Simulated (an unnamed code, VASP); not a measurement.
**Hf2Pd2Se2Br2O3: VASP beside the unnamed code**

The input INCAR:

```
PREC = Accurate
ENCUT = 600
EDIFF = 1E-6
ISMEAR = 0
SIGMA = 0.15
LREAL = F
LASPH = T
NELM = 80
ALGO = Normal
ISIF = 3
LWAVE = F
LCHARG = F
GGA = PE
IBRION = 2
NSW = 36
EDIFFG = -0.08
```

KPOINTS

```
regular mesh
0
Gamma
  3 3 2
```

POSCAR

```
Hf2Pd2Se2Br2O3
1.0
    5.7351058400      0.0000000000      0.0000000000
   -2.8675529200      4.9667473500      0.0000000000
    0.0000000000      0.0000000000      9.4188425300
Hf Pd Se Br O
2 2 2 2 3
Direct
    0.3333333300      0.6666666700      0.0000000000
    0.6666666700      0.3333333300      0.0000000000
    0.0000000000      0.0000000000      0.2526832900
    0.0000000000      0.0000000000      0.7473167100
    0.3333333300      0.6666666700      0.5000000000
    0.6666666700      0.3333333300      0.5000000000
    0.0000000000      0.0000000000      0.5000000000
    0.0000000000      0.0000000000      0.0000000000
    0.5000000000      0.0000000000      0.0000000000
    0.0000000000      0.5000000000      0.0000000000
    0.5000000000      0.5000000000      0.0000000000
```

Input for the unnamed code:

```yaml
crystal:
  lattice:
    - [5.73510584, 0.0, 0.0]
    - [-2.86755292, 4.96674735, 0.0]
    - [0.0, 0.0, 9.41884253]
  atoms:
    - { symbol: Hf, position: [0.33333333, 0.66666667, 0.0] }
    - { symbol: Hf, position: [0.66666667, 0.33333333, 0.0] }
    - { symbol: Pd, position: [0.0, 0.0, 0.25268329] }
    - { symbol: Pd, position: [0.0, 0.0, 0.74731671] }
    - { symbol: Se, position: [0.33333333, 0.66666667, 0.5] }
    - { symbol: Se, position: [0.66666667, 0.33333333, 0.5] }
    - { symbol: Br, position: [0.0, 0.0, 0.5] }
    - { symbol: Br, position: [0.0, 0.0, 0.0] }
    - { symbol: O, position: [0.5, 0.0, 0.0] }
    - { symbol: O, position: [0.0, 0.5, 0.0] }
    - { symbol: O, position: [0.5, 0.5, 0.0] }
basis:
  ecutwfc: 420
kpoints:
  mp_grid: { grid: [3, 3, 2] }
hamiltonian:
  xc: pbe
scf:
  occupations: { method: gaussian, width: 0.15 }
  lower_state_search: "off"
output:
  forces: true
  stress: true
  eigenvalues: true
relax:
  adjacent_minimum: "off"
  f_tol: 0.08
  max_steps: 16
  cell: { stress_tol: 0.8 }
```

Alike in both runs: task relaxation of cell and atoms; functional PBE; k mesh 3 × 3 × 2; occupations gaussian, width 0.15 eV; no spin polarisation.

|  | VASP | unnamed code |
| --- | --- | --- |
| version | VASP 6.6.1 | unnamed code |
| potentials or method | VASP PAW PBE potentials, release 64 (Hf_pv, Pd, Se, Br, O), cutoff 600 eV | scalar-relativistic, plane waves, PAW |
| valence electrons in the cell | 84 | 152 |

|  | VASP | unnamed code | unnamed code less VASP |
| --- | --- | --- | --- |
| gap on the k mesh at the Fermi level, each at its own relaxed structure (eV) | none | none | - |
| relaxed volume (Å³/atom) | 31.81 | 31.90 | +0.082 |
| relaxed cell length with the largest relative difference (Å) | 9.186 | 9.210 | +0.0233 |

A gap of «none» marks a metal or a gap that the smearing closes. VASP's potentials hold 84 valence electrons a cell and the unnamed code's 152, so a difference there can come from the potentials and not from the codes.

The k mesh is coarse, so the values compare programs but aren't converged. Spin-orbit coupling is off throughout. Noted on VASP's run: the volume moved by over 15 %.

Cost of the runs:

|  | VASP | unnamed code |
| --- | --- | --- |
| wall time | not given | 119 s |
| run on | 1 core | 1 thread |
| processor | Intel Xeon 8259CL | Arm Neoverse V1 |
| launch command | `mpirun -np 1 vasp_std > vasp.out` | `dft run input.yaml --threads 1 --pin off --max-ram 2560MiB --backend cpu --events-out ev --progress --plain --runs-dir out` |

Each run was timed once on a shared host, so it is rough. The unnamed code's time covers its whole relaxation, of 8 steps. The unnamed code was a development build. These times show the scale of the cost.
